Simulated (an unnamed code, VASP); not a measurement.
Zr3Si2: VASP beside the unnamed code

Contents of INCAR:

```
SYSTEM = Zr3Si2
PREC = Accurate ; ENCUT = 520
EDIFF = 1E-6 ; ISMEAR = 0
SIGMA = 0.15 ; LREAL = .False.
LASPH = .True. ; NELM = 100
ALGO = Fast ; ISIF = 2
LWAVE = .False. ; LCHARG = .False.
GGA = PS ; NBANDS = 55
```

KPOINTS

```
Automatic mesh
0
Gamma
  6 6 12
  0 0 0
```

File POSCAR:

```
Zr3Si2
1.0
    7.0655778271      0.0000000000      0.0000000000
    0.0000000000      7.0655778271      0.0000000000
    0.0000000000      0.0000000000      3.6444907296
Zr Si
6 4
Direct
    0.1744786434      0.6744786434      0.5000000000
    0.8255213566      0.3255213566      0.5000000000
    0.3255213566      0.1744786434      0.5000000000
    0.6744786434      0.8255213566      0.5000000000
    0.0000000000      0.0000000000     -0.0082316028
    0.5000000000      0.5000000000      0.0082316028
    0.6223900186      0.1223900186      0.0000000000
    0.3776099814      0.8776099814      0.0000000000
    0.8776099814      0.6223900186      0.0000000000
    0.1223900186      0.3776099814      0.0000000000
```

Input for the unnamed code:

```yaml
crystal:
  lattice:
    - [7.0655778271, 0.0, 0.0]
    - [0.0, 7.0655778271, 0.0]
    - [0.0, 0.0, 3.6444907296]
  atoms:
    - { symbol: Zr, position: [0.1744786434, 0.6744786434, 0.5] }
    - { symbol: Zr, position: [0.8255213566, 0.3255213566, 0.5] }
    - { symbol: Zr, position: [0.3255213566, 0.1744786434, 0.5] }
    - { symbol: Zr, position: [0.6744786434, 0.8255213566, 0.5] }
    - { symbol: Zr, position: [0.0, 0.0, -0.0082316028] }
    - { symbol: Zr, position: [0.5, 0.5, 0.0082316028] }
    - { symbol: Si, position: [0.6223900186, 0.1223900186, 0.0] }
    - { symbol: Si, position: [0.3776099814, 0.8776099814, 0.0] }
    - { symbol: Si, position: [0.8776099814, 0.6223900186, 0.0] }
    - { symbol: Si, position: [0.1223900186, 0.3776099814, 0.0] }
basis:
  ecutwfc: 420
kpoints:
  mp_grid: { grid: [6, 6, 12] }
hamiltonian:
  xc: pbesol
scf:
  occupations: { method: gaussian, width: 0.15 }
output:
  forces: true
  stress: true
  eigenvalues: true
```

Change from the starting cell: mode 4 (129.5 1/cm) frozen in, largest displacement +0.030 Å.

Alike in both runs: task single point; functional PBEsol; k mesh 6 × 6 × 12; occupations gaussian, width 0.15 eV; no spin polarisation.

|  | VASP | unnamed code |
| --- | --- | --- |
| version | VASP 6.6.1 | unnamed code |
| potentials or method | VASP PAW PBE potentials, release 64 (Zr_sv, Si) | scalar-relativistic, plane waves, PAW |
| plane-wave cutoff (eV) | 520 | 420 |
| valence electrons in the cell | 88 | 88 |

VASP gave:

```
gap on the k mesh at the Fermi level (eV)                     : none
pressure (GPa)                                                : 0.2
traceless stress, the component that is largest in VASP (GPa) : 0.14
rms of the force components (eV/Å)                            : 0.044
```

Task: Which values does the unnamed code return?

Result: gap on the k mesh at the Fermi level (eV): none; pressure (GPa): 0.0; traceless stress, the component that is largest in VASP (GPa): 0.15; rms of the force components (eV/Å): 0.044.

VASP's potentials were made for PBE, not for PBEsol. Atom by atom the forces differ by 0.002 eV/Å (rms over components). A gap of «none» marks a metal or a gap that the smearing closes.

Cost of the runs:

|  | VASP | unnamed code |
| --- | --- | --- |
| wall time | not given | 37 s |
| run on | 1 core | 2 threads |
| processor | Intel Xeon Platinum 8559C (Emerald Rapids) | Arm Neoverse V1 |
| launch command | `mpirun -np 1 vasp_std > vasp.out` | `dft run input.yaml --threads 2 --pin off --max-ram 5120MiB --backend cpu --events-out ev --progress --plain --runs-dir out` |

Each run was timed once on a shared host, so it is rough. A time includes anything else that the run computed. The unnamed code was a development build.
